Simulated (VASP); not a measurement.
# BaTiO3 (Amm2) in VASP: a series of runs

BaTiO3 is run at these levels: PBE; tasks: electric field gradients.

Program: VASP 6.6.1. These are calculated values, not measurements. Logs are shortened: lines on timing, memory, paths and dates and some standing lists are left out, and cuts for length are marked.

### Step 1. The cell of the first run

It takes space group Amm2 (No. 38, orthorhombic). Conventional cell: a = 3.984 Å, b = 5.674 Å, c = 5.749 Å, α = 90.00°, β = 90.00°, γ = 90.00°. Ba (site symmetry mm2) has 12 O at 2.83 to 2.92 Å and 8 Ti at 3.46 to 3.53 Å within 3.7 Å. Within 2.6 Å of Ti (site symmetry mm2) lie 6 O at 1.96 to 2.08 Å. O (site symmetry mm2) has 2 Ti at 1.99 Å within 2.6 Å. Within 2.6 Å of O (site symmetry m) lie 2 Ti at 1.96 to 2.08 Å.

### Step 2. Electric field gradients, PBE (zz strain of +1 %)

Contents of INCAR:

```
PREC     = Accurate       # precision mode
ENCUT    = 520            # plane-wave cutoff, eV
EDIFF    = 1E-8           # SCF threshold, eV
ISMEAR   = -1             # smearing method
SIGMA    = 0.05           # smearing width, eV
LREAL    = F              # projectors in reciprocal space
LASPH    = T              # aspherical terms in the spheres
NELM     = 60             # most SCF steps
ALGO     = Normal         # electronic algorithm
ISIF     = 2              # what is computed and relaxed
LWAVE    = F              # write WAVECAR
LCHARG   = F              # write CHGCAR
GGA      = PE             # functional
LEFG     = T            
NBANDS   = 28             # bands
```

Contents of KPOINTS:

```
regular mesh
0
Gamma
  8 8 8
```

Contents of POSCAR:

```
BaTiO3
1.0
    3.9841000000      0.0000000000      0.0000000000
    0.0000000000      2.8370500000      2.8742580000
    0.0000000000     -2.8370500000      2.8742580000
Ba Ti O
1 1 3
Direct
    0.0000000000      0.0000000000      0.0000000000
    0.5000000000      0.5079000000      0.5079000000
    0.0000000000      0.4921000000      0.4921000000
    0.5000000000      0.5025100000      0.9937100000
    0.5000000000      0.9937100000      0.5025100000
```

Potentials or basis: VASP PAW PBE potentials, release 64 (Ba_sv, Ti_sv, O).

The run is started by

```sh
cat potpaw_PBE.64/Ba_sv/POTCAR potpaw_PBE.64/Ti_sv/POTCAR potpaw_PBE.64/O/POTCAR > POTCAR
mpirun -np 1 vasp_std > vasp.out
```

OUTCAR:

```text
PREC = Accurate
   ENCUT = 520
   EDIFF = 1E-8
   ISMEAR = -1
   LREAL = F
   LASPH = T
   NELM = 60
   ISIF = 2
   GGA = PE

 ion  position               nearest neighbor table
   1  0.000  0.000  0.000-   3 2.83   4 2.83   5 2.83   4 2.83   5 2.83   3 2.84   3 2.84   4 2.84
                             5 2.84   5 2.84   4 2.84   3 2.92   2 3.46   2 3.46   2 3.47   2 3.47
   2  0.500  0.508  0.508-   4 1.96   5 1.96   3 1.99   3 1.99   5 2.08   4 2.08   1 3.46   1 3.46
                             1 3.47   1 3.47   1 3.47   1 3.47   1 3.53   1 3.53
   3  0.000  0.492  0.492-   2 1.99   2 1.99   1 2.83   1 2.84   1 2.84   1 2.92
   4  0.500  0.503  0.994-   2 1.96   2 2.08   1 2.83   1 2.83   1 2.84   1 2.84
   5  0.500  0.994  0.503-   2 1.96   2 2.08   1 2.83   1 2.83   1 2.84   1 2.84

  LATTYP: Found a base centered orthorhombic cell.
 ALAT       =     5.6741000000
 B/A-ratio  =     1.0131150315
 C/A-ratio  =     0.7021554079

  Lattice vectors:

 A1 = (   0.0000000000,   2.8370500000,  -2.8742580000)
 A2 = (   0.0000000000,   2.8370500000,   2.8742580000)
 A3 = (   3.9841000000,   0.0000000000,   0.0000000000)

Analysis of symmetry for initial positions (statically):
=====================================================================
 Subroutine PRICEL returns:
 Original cell was already a primitive cell.

 Routine SETGRP: Setting up the symmetry group for a
 base centered orthorhombic supercell.

 Subroutine GETGRP returns: Found  4 space group operations
 (whereof  4 operations were pure point group operations)
 out of a pool of  8 trial point group operations.

The static configuration has the point symmetry C_2v.

Analysis of symmetry for dynamics (positions and initial velocities):
=====================================================================
 Subroutine PRICEL returns:
 Original cell was already a primitive cell.

 Routine SETGRP: Setting up the symmetry group for a
 base centered orthorhombic supercell.

 Subroutine GETGRP returns: Found  4 space group operations
 (whereof  4 operations were pure point group operations)
 out of a pool of  8 trial point group operations.

The dynamic configuration has the point symmetry C_2v.

 Subroutine INISYM returns: Found  4 space group operations
 (whereof  4 operations are pure point group operations),
 and found     1 'primitive' translations

----------------------------------------------------------------------------------------

                                     Primitive cell

  volume of cell :      64.9760

  direct lattice vectors                    reciprocal lattice vectors
     3.984100000  0.000000000  0.000000000     0.250997716  0.000000000  0.000000000
     0.000000000  2.837050000  2.874258000     0.000000000  0.176239404  0.173957940
     0.000000000 -2.837050000  2.874258000     0.000000000 -0.176239404  0.173957940

  length of vectors
     3.984100000  4.038590318  4.038590318     0.250997716  0.247632171  0.247632171

  position of ions in fractional coordinates (direct lattice)
     0.000000000  0.000000000  0.000000000
     0.500000000  0.507900000  0.507900000
     0.000000000  0.492100000  0.492100000
     0.500000000  0.502510000  0.993710000
     0.500000000  0.993710000  0.502510000

  ion indices of the primitive-cell ions
   primitive index   ion index
                 1           1
                 2           2
                 3           3
                 4           4
                 5           5

----------------------------------------------------------------------------------------

 KPOINTS: regular mesh

Automatic generation of k-mesh.
 Grid dimensions read from file:
 generate k-points for:    8    8    8

 Generating k-lattice:

  Cartesian coordinates                     Fractional coordinates (reciprocal lattice)
     0.031374714  0.000000000  0.000000000     0.125000000  0.000000000  0.000000000
     0.000000000  0.022029925  0.021744742     0.000000000  0.125000000  0.000000000
     0.000000000 -0.022029925  0.021744742     0.000000000  0.000000000  0.125000000

  Length of vectors
     0.031374714  0.030954021  0.030954021

  Shift w.r.t. Gamma in fractional coordinates (k-lattice)
     0.000000000  0.000000000  0.000000000

 Subroutine IBZKPT returns following result:
 ===========================================

 Found    105 irreducible k-points:

 Following reciprocal coordinates:
            Coordinates               Weight
  0.000000  0.000000  0.000000      1.000000
  0.125000  0.000000  0.000000      2.000000
  0.250000  0.000000  0.000000      2.000000
  0.375000  0.000000  0.000000      2.000000
  0.500000  0.000000  0.000000      1.000000
  0.000000  0.125000  0.000000      4.000000
[... 16 lines left out ...]
  0.250000  0.500000  0.000000      4.000000
  0.375000  0.500000  0.000000      4.000000
 [... further k-points ...]
   k-points           NKPTS =    105   k-points in BZ     NKDIM =    105   number of bands    NBANDS=     28
   number of dos      NEDOS =    301   number of ions     NIONS =      5
   total plane-waves  NPLWV =  27000
   dimension x,y,z NGX =    30 NGY =   30 NGZ =   30
   dimension x,y,z NGXF=    60 NGYF=   60 NGZF=   60
   ions per type =               1   1   3
   NGX,Y,Z   is equivalent  to a cutoff of  12.52, 12.35, 12.35 a.u.
   NGXF,Y,Z  is equivalent  to a cutoff of  25.04, 24.70, 24.70 a.u.
 SYSTEM =  unknown system
   PREC   = accura    normal or accurate (medium, high low for compatibility)
   ISTART =      0    job   : 0-new  1-cont  2-samecut
   ICHARG =      2    charge: 1-file 2-atom 10-const
   ISPIN  =      1    spin polarized calculation?
   LNONCOLLINEAR =      F non collinear calculations
   LSORBIT =      F    spin-orbit coupling
   LASPH  =      T    aspherical Exc in radial PAW
   ENCUT  =  520.0 eV  38.22 Ry    6.18 a.u.   7.41  7.51  7.51*2*pi/ulx,y,z
   NELM   =     60;   NELMIN=  2; NELMDL= -5     # of ELM steps
   EDIFF  = 0.1E-07   stopping-criterion for ELM
   LREAL  =      F    real-space projection
   EDIFFG = 0.1E-06   stopping-criterion for IOM
   NSW    =      0    number of steps for IOM
   IBRION =     -1    ionic relax: 0-MD 1-quasi-New 2-CG
   NFREE  =      0    steps in history (QN), initial steepest desc. (CG)
   ISIF   =      2    stress and relaxation
   ISYM   =      2    0-nonsym 1-usesym 2-fastsym
   POTIM  = 0.5000    time-step for ionic-motion
   TEBEG  =    0.0;   TEEND  =   0.0 temperature during run
   PSTRESS=    0.0 pullay stress
   NELECT =      40.0000    total number of electrons
   NUPDOWN=      -1.0000    fix difference up-down
   EMIN   =  10.00;   EMAX   =-10.00  energy-range for DOS
   EFERMI =   0.00;   METHOD = LEGACY
   ISMEAR =    -1;   SIGMA  =   0.05  broadening in eV -4-tet -1-fermi 0-gaus
   EFERMI_NEDOS =   21; number of points for ismear=-14 and -15
   IALGO  =     38    algorithm
   IMIX   =      4    mixing-type and parameters
     AMIX     =   0.40;   BMIX     =  1.00
     AMIX_MAG =   1.60;   BMIX_MAG =  1.00
  volume/ion in A,a.u.               =      13.00        87.70
  Fermi-wavevector in a.u.,A,eV,Ry     =   1.392656  2.631738 26.388372  1.939491
  Thomas-Fermi vector in A             =   2.516378
   LORBIT       =      0    0 simple, 1 ext, 2 COOP (PROOUT), +10 PAW based schemes
   GGA     = PE    functional components
   LHFCALC =     F    Hartree Fock is set to
   AEXX    =    0.0000 exact exchange contribution
   IVDW    =     0    specifies the selected vdW correction
   LEPSILON=     F    determine dielectric tensor
   LRPA    =     F    only Hartree local field effects (RPA)
 non-spin polarized calculation
  energy-cutoff  :      520.00
  volume of cell :       64.98
 maximum number of plane-waves:      1785
 NGX is ok and might be reduce to    30

 number of electron      39.9999990 magnetization

 Free energy of the ion-electron system (eV)
  ---------------------------------------------------
  ext. energy  EPLUGINS =         0.00000000
  ---------------------------------------------------
  free energy    TOTEN  =       -39.98070590 eV

  energy without entropy =      -39.98070589  energy(sigma->0) =      -39.98070590

 E-fermi :   4.6452     XC(G=0): -11.1879

 val. band max:        3.7450611289   @ k =   0.5000   0.5000   0.5000
 cond. band min:       5.4907947629   @ k =   0.0000   0.0000   0.0000
 fundamental gap:      1.7457336340
 Fermi energy:         4.6451968407

 k-point     1 :       0.0000    0.0000    0.0000
  band No.  band energies     occupation
      1     -52.9214      2.00000
      2     -29.1375      2.00000
      3     -29.1284      2.00000
      4     -29.1267      2.00000
      5     -21.1185      2.00000
      6     -13.1335      2.00000
[... 20 lines left out ...]
     27       8.8374      0.00000
     28      10.9590      0.00000

 k-point     2 :       0.1250    0.0000    0.0000
  band No.  band energies     occupation
      1     -52.9212      2.00000
      2     -29.1372      2.00000
      3     -29.1365      2.00000
      4     -29.1264      2.00000
      5     -21.1015      2.00000
      6     -13.1288      2.00000
[... 674 lines left out ...]
 k-point    24 :       0.3750    0.5000    0.0000
  band No.  band energies     occupation
      1     -52.9196      2.00000
      2     -29.1761      2.00000
      3     -29.1722      2.00000
      4     -29.1281      2.00000
      5     -20.9436      2.00000
      6     -12.8552      2.00000
[... 20 lines left out ...]
     27      11.7353      0.00000
     28      13.2629      0.00000

 [... further k-points ...]

------------------------ aborting loop because EDIFF is reached ----------------------------------------

  FORCE on cell =-STRESS in cart. coord.  units (eV):
  Direction    XX          YY          ZZ          XY          YZ          ZX
  --------------------------------------------------------------------------------------
  -------------------------------------------------------------------------------------
  Total        1.3308739      1.1755288     -0.0820796      0.0000000      0.0000000      0.0000000
  in kB       32.8166715     28.9861744     -2.0239171      0.0000000      0.0000000      0.0000000
  external PRESSURE =      19.9263096 kB  Pullay stress =       0.0000000 kB

 VOLUME and BASIS-vectors are now :
 -----------------------------------------------------------------------------
  energy-cutoff  :      520.00
  volume of cell :       64.98
      direct lattice vectors                 reciprocal lattice vectors
     3.984100000  0.000000000  0.000000000     0.250997716  0.000000000  0.000000000
     0.000000000  2.837050000  2.874258000     0.000000000  0.176239404  0.173957940
     0.000000000 -2.837050000  2.874258000     0.000000000 -0.176239404  0.173957940

 POSITION                                       TOTAL-FORCE (eV/Angst)
 -----------------------------------------------------------------------------------
      0.00000      0.00000      0.00000         0.000000      0.000000      0.091104
      1.99205      0.00000      2.91967         0.000000      0.000000      0.236260
      0.00000      0.00000      2.82884         0.000000      0.000000      0.090479
      1.99205     -1.39356      4.30052         0.000000      0.021678     -0.208922
      1.99205      1.39356      4.30052         0.000000     -0.021678     -0.208922
 -----------------------------------------------------------------------------------
    total drift:                                0.000000      0.000000     -0.000319

  FREE ENERGIE OF THE ION-ELECTRON SYSTEM (eV)
  ---------------------------------------------------
  free  energy   TOTEN  =       -39.9807058962 eV

  energy  without entropy=      -39.9807058948  energy(sigma->0) =      -39.98070590

 Electric field gradients (V/A^2)
---------------------------------------------------------------------
 ion       V_xx      V_yy      V_zz      V_xy      V_xz      V_yz
---------------------------------------------------------------------
   1       0.408    -7.026     6.619    -0.000    -0.000    -0.000
   2     -10.077     6.992     3.086     0.000    -0.000    -0.000
   3      23.635   -11.166   -12.469     0.000     0.000     0.000
   4     -14.699     5.494     9.205     0.000    -0.000   -19.074
   5     -14.699     5.494     9.205     0.000    -0.000    19.074
---------------------------------------------------------------------

 Electric field gradients after diagonalization (V/A^2)
 (convention: |V_zz| > |V_xx| > |V_yy|)
----------------------------------------------------------------------
 ion       V_xx      V_yy      V_zz     asymmetry (V_yy - V_xx)/ V_zz
----------------------------------------------------------------------
   1       6.619     0.408    -7.026       0.884
   2       6.992     3.086   -10.077       0.388
   3     -12.469   -11.166    23.635       0.055
   4     -14.699   -11.814    26.513       0.109
   5     -14.699   -11.814    26.513       0.109
----------------------------------------------------------------------

           NMR quadrupolar parameters

 Cq : quadrupolar parameter    Cq=e*Q*V_zz/h
 eta: asymmetry parameters     (V_yy - V_xx)/ V_zz
 Q  : nuclear electric quadrupole moment in mb (millibarn)
----------------------------------------------------------------------
 ion       Cq(MHz)       eta       Q (mb)
----------------------------------------------------------------------
   1      -0.017       0.884       1.000
   2      -0.024       0.388       1.000
   3       0.057       0.055       1.000
   4       0.064       0.109       1.000
   5       0.064       0.109       1.000
----------------------------------------------------------------------
```

It took 2.2 min on 1 thread of Intel Xeon Platinum 8488C (Sapphire Rapids), shared host; peak memory 0.31 GiB.

What came out:

```yaml
Free_energy: -39.9807 eV
Pressure: 2.0 GPa
Largest_force: 0.236 eV/Å
Band_gap_on_the_k_mesh: 1.75 eV (least direct gap 1.92 eV)
Largest_electric_field_gradient_by_atom: Ba -7.0; Ti -10.1; O +23.6, +26.5 (each value once) V/Å²
```

Forces in eV/Å, atoms in the order of the input:
```
Ba   0.000  0.000  0.091
Ti   0.000  0.000  0.236
O    0.000  0.000  0.090
O    0.000  0.022 -0.209
O    0.000 -0.022 -0.209
```

Electric field gradients, principal values (V/Å²):
```tsv
atom	least	middle	greatest (by size)
1 Ba	0.408	6.619	-7.026
2 Ti	3.086	6.992	-10.077
3 O	-11.166	-12.469	23.635
4 O	-11.814	-14.699	26.513
5 O	-11.814	-14.699	26.513
```

Caveat: the cell differs from its parent crystal (zz strain of +1 %); without QUAD_EFG the Cq values of the log hold for a quadrupole moment of 1 mb, not for the nuclei; spin-orbit coupling is left out, which moves the levels of the heavy elements. A k mesh can miss the band edges.

### Step 3. Electric field gradients, PBE (13.64 Å³/atom)

This run uses another cell than the first one, of 13.64 Å³/atom.

Contents of INCAR:

```
  PREC = Accurate
  ENCUT = 1000
  EDIFF = 1E-8
  ISMEAR = -1
  SIGMA = 0.05
  LREAL = F
  LASPH = T
  NELM = 120
  ALGO = Normal
  ISIF = 2
  LWAVE = F
  LCHARG = F
  GGA = PE
  LEFG = T
  NBANDS = 28
  GGA_COMPAT = F
```

Contents of KPOINTS:

```
Automatic mesh
0
Gamma
  8 8 8
```

Edit POSCAR of step 2 so:

```diff
@@ -2,5 +2,5 @@
 1.0
-    3.9841000000      0.0000000000      0.0000000000
-    0.0000000000      2.8370500000      2.8742580000
-    0.0000000000     -2.8370500000      2.8742580000
+    4.0622394458      0.0000000000      0.0000000000
+    0.0000000000      2.8926925578      2.9016141701
+    0.0000000000     -2.8926925578      2.9016141701
 Ba Ti O
```

Potentials or basis: VASP PAW PBE potentials, release 64 (Ba_sv, Ti_sv, O_h).

The run is started by

```sh
cat potpaw_PBE.64/Ba_sv/POTCAR potpaw_PBE.64/Ti_sv/POTCAR potpaw_PBE.64/O_h/POTCAR > POTCAR
mpirun -np 1 vasp_std > vasp.out
```

OUTCAR:

```text
PREC = Accurate
   ENCUT = 1000
   EDIFF = 1E-8
   ISMEAR = -1
   LREAL = F
   LASPH = T
   NELM = 120
   ISIF = 2
   GGA = PE

 ion  position               nearest neighbor table
   1  0.000  0.000  0.000-   3 2.86   4 2.88   5 2.88   4 2.88   5 2.88   4 2.89   5 2.89   5 2.89
                             4 2.89   3 2.89   3 2.89   3 2.95   2 3.50   2 3.50   2 3.53   2 3.53
   2  0.500  0.508  0.508-   4 1.99   5 1.99   3 2.03   3 2.03   5 2.11   4 2.11   1 3.50   1 3.50
                             1 3.53   1 3.53   1 3.53   1 3.53   1 3.58   1 3.58
   3  0.000  0.492  0.492-   2 2.03   2 2.03   1 2.86   1 2.89   1 2.89   1 2.95
   4  0.500  0.503  0.994-   2 1.99   2 2.11   1 2.88   1 2.88   1 2.89   1 2.89
   5  0.500  0.994  0.503-   2 1.99   2 2.11   1 2.88   1 2.88   1 2.89   1 2.89

  LATTYP: Found a base centered orthorhombic cell.
 ALAT       =     5.7853851156
 B/A-ratio  =     1.0030841896
 C/A-ratio  =     0.7021554079
[... 982 lines left out ...]
   4     -15.636     7.338     8.299     0.000     0.000   -22.020
   5     -15.636     7.338     8.299    -0.000     0.000    22.020
---------------------------------------------------------------------

 Electric field gradients after diagonalization (V/A^2)
 (convention: |V_zz| > |V_xx| > |V_yy|)
----------------------------------------------------------------------
 ion       V_xx      V_yy      V_zz     asymmetry (V_yy - V_xx)/ V_zz
----------------------------------------------------------------------
   1       0.682     0.512    -1.194       0.143
   2       2.793     2.585    -5.378       0.039
   3     -15.070   -14.221    29.291       0.029
   4     -15.636   -14.207    29.843       0.048
   5     -15.636   -14.207    29.843       0.048
----------------------------------------------------------------------

           NMR quadrupolar parameters

 Cq : quadrupolar parameter    Cq=e*Q*V_zz/h
 eta: asymmetry parameters     (V_yy - V_xx)/ V_zz
 Q  : nuclear electric quadrupole moment in mb (millibarn)
----------------------------------------------------------------------
 ion       Cq(MHz)       eta       Q (mb)
----------------------------------------------------------------------
   1      -0.003       0.143       1.000
   2      -0.013       0.039       1.000
   3       0.071       0.029       1.000
   4       0.072       0.048       1.000
   5       0.072       0.048       1.000
----------------------------------------------------------------------
```

stdout:

```text
POSCAR found type information on POSCAR BaTiO
 POSCAR found :  3 types and       5 ions
 scaLAPACK will be used
 LDA part: xc-table for (Slater+PW92), standard interpolation
 POSCAR, INCAR and KPOINTS ok, starting setup
 FFT: planning ... GRIDC
 FFT: planning ... GRID_SOFT
 FFT: planning ... GRID
 WAVECAR not read
 entering main loop
ion   1

ion   2

ion   3

ion   4

ion   5
```

It took 8.2 min on 1 thread of Intel Xeon Platinum 8259CL at 2.50GHz (Skylake/Cascade Lake), shared host; peak memory 0.65 GiB.

What came out:

* Free energy: -39.9766 eV
* Pressure: -5.3 GPa
* Largest force: 0.374 eV/Å
* Band gap on the k mesh: 1.68 eV (least direct gap 1.90 eV)
* Largest electric field gradient by atom: Ba -1.2; Ti -5.4; O +29.3, +29.8 (each value once) V/Å²

Forces on the atoms (eV/Å):
```
Ba   0.000  0.000  0.082
Ti   0.000  0.000  0.374
O    0.000  0.000  0.114
O    0.000  0.132 -0.285
O    0.000 -0.132 -0.285
```

Stress tensor (GPa, compression positive):
```
-4.79  0.00  0.00
 0.00 -5.32  0.00
 0.00  0.00 -5.88
```

Electric field gradients, principal values (V/Å²):
```csv
atom,least,middle,greatest (by size)
1 Ba,0.512,0.682,-1.194
2 Ti,2.585,2.793,-5.378
3 O,-14.221,-15.070,29.291
4 O,-14.207,-15.636,29.843
5 O,-14.207,-15.636,29.843
```

Caveat: the cell stands under tension; without QUAD_EFG the Cq values of the log hold for a quadrupole moment of 1 mb, not for the nuclei; spin-orbit coupling is left out, which moves the levels of the heavy elements. A k mesh can miss the band edges.

(Part 1 of 2 ends here.)
